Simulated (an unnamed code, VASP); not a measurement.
Two plane-wave programs on CaO

INCAR

```
SYSTEM = CaO
ALGO = Normal ; EDIFF = 1E-6
ENCUT = 520 ; GGA = PE
ISIF = 2 ; ISMEAR = 0
LASPH = .TRUE. ; LCHARG = .TRUE.
LELF = .TRUE. ; LREAL = .FALSE.
LVHAR = .TRUE. ; LWAVE = .FALSE.
NBANDS = 24 ; NELM = 60
PREC = Accurate ; SIGMA = 0.05
```

The input KPOINTS:

```
k-points
0
G
  9 9 6
  0 0 0
```

POSCAR

```
CaO
1.0
    4.0006837361      0.0000000000      0.0000000000
   -2.0003418681      3.4646937480      0.0000000000
    0.0000000000      0.0000000000      4.4319574429
Ca O
2 2
Direct
    0.3333333333      0.6666666667      0.7500000000
    0.6666666667      0.3333333333      0.2500000000
    0.3333333333      0.6666666667      0.2500000000
    0.6666666667      0.3333333333      0.7500000000
```

Input for the unnamed code:

```yaml
crystal:
  lattice:
    - [4.0006837361, 0.0, 0.0]
    - [-2.0003418681, 3.464693748, 0.0]
    - [0.0, 0.0, 4.4319574429]
  atoms:
    - { symbol: Ca, position: [0.3333333333, 0.6666666667, 0.75] }
    - { symbol: Ca, position: [0.6666666667, 0.3333333333, 0.25] }
    - { symbol: O, position: [0.3333333333, 0.6666666667, 0.25] }
    - { symbol: O, position: [0.6666666667, 0.3333333333, 0.75] }
basis:
  ecutwfc: 520.0
kpoints:
  mp_grid: { grid: [9, 9, 6] }
hamiltonian:
  xc: pbe
scf:
  occupations: { method: gaussian, width: 0.05 }
output:
  forces: true
  stress: true
  eigenvalues: true
```

Alike in both runs: task single point; functional PBE; k mesh 9 × 9 × 6; occupations gaussian, width 0.05 eV; no spin polarisation.

|  | VASP | unnamed code |
| --- | --- | --- |
| version | VASP 6.6.1 | unnamed code |
| potentials or method | VASP PAW PBE potentials, release 64 (Ca_sv, O) | scalar-relativistic, plane waves, PAW |
| plane-wave cutoff (eV) | 520 | 520 |
| valence electrons in the cell | 32 | 32 |

The unnamed code gave:

| Property | Result |
| --- | --- |
| gap on the k mesh at the Fermi level (eV) | 3.02 |
| least direct gap on the mesh (eV) | 3.02 |
| pressure (GPa) | 11.0 |
| traceless stress, the component that is largest in VASP (GPa) | 12.60 |

What did VASP give for the same quantities?

gap on the k mesh at the Fermi level (eV): 3.00; least direct gap on the mesh (eV): 3.00; pressure (GPa): 11.7; traceless stress, the component that is largest in VASP (GPa): 13.08.

The functional is the same, so the differences come from potentials, cutoffs and numerics.

Run times:

- unnamed code: 7.4 s of wall time on 1 thread of an Arm Neoverse N1, started by `dft run input.yaml --threads 1 --pin off --max-ram 2048MiB --backend cpu --events-out ev --progress --plain --runs-dir out`.

Each run was timed once on a host shared with other jobs, which can slow it. A run may also have computed things that aren't shown. The unnamed code was a development build.
